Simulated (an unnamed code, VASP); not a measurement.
## Two plane-wave programs on Ni

```xyz
2
Lattice="3.5170 1.7585 1.7585 1.7585 3.5170 1.7585 1.7585 1.7585 3.5170" Properties=species:S:1:pos:R:3 pbc="T T T"
Ni    0.0000    0.0000    0.0000
Ni    3.5170    3.5170    3.5170
```

Alike in both runs: task single point; functional PBE; k mesh 13 × 13 × 13; occupations gaussian, width 0.1 eV; collinear spin.

|  | VASP | unnamed code |
| --- | --- | --- |
| version | VASP 6.6.1 | unnamed code |
| potentials or method | VASP PAW PBE potentials, release 64 (Ni) | PAW, plane waves, scalar-relativistic |
| plane-wave cutoff (eV) | 520 | 420 |
| valence electrons in the cell | 20 | 36 |

```csv
,VASP,unnamed code,unnamed code less VASP
pressure (GPa),0.1,0.2,+0.16
"traceless stress, the component that is largest in VASP (GPa)",0.06,0.08,+0.015
net moment per atom (μB),0.63,0.64,+0.013
size of the moment on the site where the two differ most (μB),0.64,0.68,+0.039
```

Site moments also hang on the region over which each program counts them. The functional is the same, so the differences come from potentials, cutoffs and numerics. VASP's potentials hold 20 valence electrons a cell and the unnamed code's 36, so a difference there can come from the potentials and not from the codes.
